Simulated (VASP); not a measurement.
# GaN in VASP: notebook, part 2 of 2

VASP 6.6.1. Earlier steps stand in the parts before.

### Step 3. Single point, r2SCAN

POSCAR reads:

```
GaN
1.0
    2.9430000000      0.0000000000      0.0000000000
   -1.4715000000      2.5487127634      0.0000000000
    0.0000000000      0.0000000000     28.0000000000
Ga N
1 1
Direct
    0.3333333333      0.6666666667      0.5025535714
    0.6666666667      0.3333333333      0.4974464286
```

INCAR.step1 reads:

```
SYSTEM = GaN
PREC     = Accurate       ! precision mode
ENCUT    = 580            ! plane-wave cutoff, eV
ISMEAR   = 0              ! smearing method
SIGMA    = 0.02           ! smearing width, eV
LREAL    = .FALSE.        ! projectors in reciprocal space
LASPH    = .TRUE.         ! aspherical terms in the spheres
NELM     = 120            ! most SCF steps
LDIPOL   = .TRUE.       
IDIPOL   = 3            
DIPOL    = 0.5 0.5 0.500
NBANDS   = 16             ! bands
GGA      = PE             ! functional
ALGO     = Normal         ! electronic algorithm
EDIFF    = 1E-5           ! SCF threshold, eV
LWAVE    = .TRUE.         ! write WAVECAR
LCHARG   = .FALSE.        ! write CHGCAR
GGA_COMPAT= .FALSE.      
NELMDL   = -8
```

INCAR.step2 reads:

```
SYSTEM = GaN
PREC     = Accurate       ! precision mode
ENCUT    = 580            ! plane-wave cutoff, eV
EDIFF    = 1E-6           ! SCF threshold, eV
ISMEAR   = 0              ! smearing method
SIGMA    = 0.02           ! smearing width, eV
LREAL    = .FALSE.        ! projectors in reciprocal space
LASPH    = .TRUE.         ! aspherical terms in the spheres
NELM     = 120            ! most SCF steps
ALGO     = Normal         ! electronic algorithm
ISIF     = 2              ! what is computed and relaxed
LWAVE    = .FALSE.        ! write WAVECAR
LCHARG   = .TRUE.         ! write CHGCAR
LDIPOL   = .TRUE.       
IDIPOL   = 3            
DIPOL    = 0.5 0.5 0.500
METAGGA  = R2SCAN         ! meta-GGA
LMIXTAU  = .TRUE.       
LELF     = .TRUE.         ! ELF
LVHAR    = .TRUE.       
LVACPOTAV= .TRUE.       
NBANDS   = 16             ! bands
ISTART   = 1            
GGA_COMPAT= .FALSE.
```

KPOINTS reads:

```
regular mesh
0
G
  9 9 1
  0 0 0
```

Potentials or basis: VASP PAW PBE potentials, release 64 (Ga_d, N).

Command:

```
$ cat potpaw_PBE.64/Ga_d/POTCAR potpaw_PBE.64/N/POTCAR > POTCAR
$ cp INCAR.step1 INCAR
$ mpirun -np 1 vasp_std > vasp.out
$ cp INCAR.step2 INCAR
$ mpirun -np 1 vasp_std > vasp.out
```

OUTCAR:

```text
SYSTEM = GaN
   PREC = Accurate
   ENCUT = 580
   EDIFF = 1E-6
   ISMEAR = 0
   LREAL = .FALSE.
   LASPH = .TRUE.
   NELM = 120
   ISIF = 2
   METAGGA = R2SCAN
   ISTART = 1

 ion  position               nearest neighbor table
   1  0.333  0.667  0.503-   2 1.71   2 1.71   2 1.71
   2  0.667  0.333  0.497-   1 1.71   1 1.71   1 1.71

  LATTYP: Found a hexagonal cell.
 ALAT       =     2.9430000000
 C/A-ratio  =     9.5141012572

  Lattice vectors:

 A1 = (   2.9430000000,   0.0000000000,   0.0000000000)
 A2 = (  -1.4715000000,   2.5487127634,   0.0000000000)
 A3 = (   0.0000000000,   0.0000000000,  28.0000000000)

Analysis of symmetry for initial positions (statically):
=====================================================================
 Subroutine PRICEL returns:
 Original cell was already a primitive cell.

 Routine SETGRP: Setting up the symmetry group for a
 hexagonal supercell.

[... 152 lines left out ...]
  free energy    TOTEN  =       -20.07524880 eV

  energy without entropy =      -20.07524880  energy(sigma->0) =      -20.07524880

 E-fermi :  -3.6094     XC(G=0):  -1.6620

 val. band max:       -3.7515403095   @ k =   0.0000   0.0000   0.0000
 cond. band min:      -0.9350920008   @ k =   0.0000   0.0000   0.0000
 fundamental gap:      2.8164483088
 Fermi energy:        -3.6093615663

 k-point     1 :       0.0000    0.0000    0.0000
  band No.  band energies     occupation
      1     -21.5991      2.00000
      2     -17.9551      2.00000
      3     -17.9551      2.00000
      4     -17.1896      2.00000
      5     -17.1896      2.00000
      6     -16.6605      2.00000
[... 205 lines left out ...]
      3     -17.4448      2.00000
      4     -17.3624      2.00000
      5     -17.2409      2.00000
      6     -14.8285      2.00000
[... 8 lines left out ...]
     15       8.3322      0.00000
     16       8.3880      0.00000

------------------------ aborting loop because EDIFF is reached ----------------------------------------

  FORCE on cell =-STRESS in cart. coord.  units (eV):
  Direction    XX          YY          ZZ          XY          YZ          ZX
  --------------------------------------------------------------------------------------
  -------------------------------------------------------------------------------------
  Total       11.7728522     11.7728522     -0.0233403      0.0000000      0.0000000     -0.0000000
  in kB       89.8096675     89.8096675     -0.1780523      0.0000000      0.0000000     -0.0000000
  external PRESSURE =      59.8137609 kB  Pullay stress =       0.0000000 kB

 VOLUME and BASIS-vectors are now :
 -----------------------------------------------------------------------------
  energy-cutoff  :      580.00
  volume of cell :      210.02
      direct lattice vectors                 reciprocal lattice vectors
     2.943000000  0.000000000  0.000000000     0.339789331  0.196177461  0.000000000
    -1.471500000  2.548712763  0.000000000     0.000000000  0.392354923  0.000000000
     0.000000000  0.000000000 28.000000000     0.000000000  0.000000000  0.035714286

 POSITION                                       TOTAL-FORCE (eV/Angst)
 -----------------------------------------------------------------------------------
     -0.00000      1.69914     14.07150         0.000000     -0.000000     -0.068161
      1.47150      0.84957     13.92850        -0.000000      0.000000      0.068161
 -----------------------------------------------------------------------------------
    total drift:                               -0.000002      0.000002     -0.014530

  FREE ENERGIE OF THE ION-ELECTRON SYSTEM (eV)
  ---------------------------------------------------
  free  energy   TOTEN  =       -20.0752488001 eV

  energy  without entropy=      -20.0752488001  energy(sigma->0) =      -20.07524880

 vacuum level on the upper side and lower side of the slab         0.509         1.594
```

Wall time 6.9 min (1 thread of Intel Xeon 8481C, shared host); peak memory 0.4 GiB.

Results:

```yaml
Free_energy: -20.0752 eV
Largest_force: 0.068 eV/Å
Band_gap_on_the_k_mesh: 2.82 eV
```

Forces in eV/Å, atoms in the order of the input:
```
Ga   0.000  0.000 -0.068
N    0.000  0.000  0.068
```

Caveat: the PAW data sets were made with another functional, which shifts forces and pressure a little.
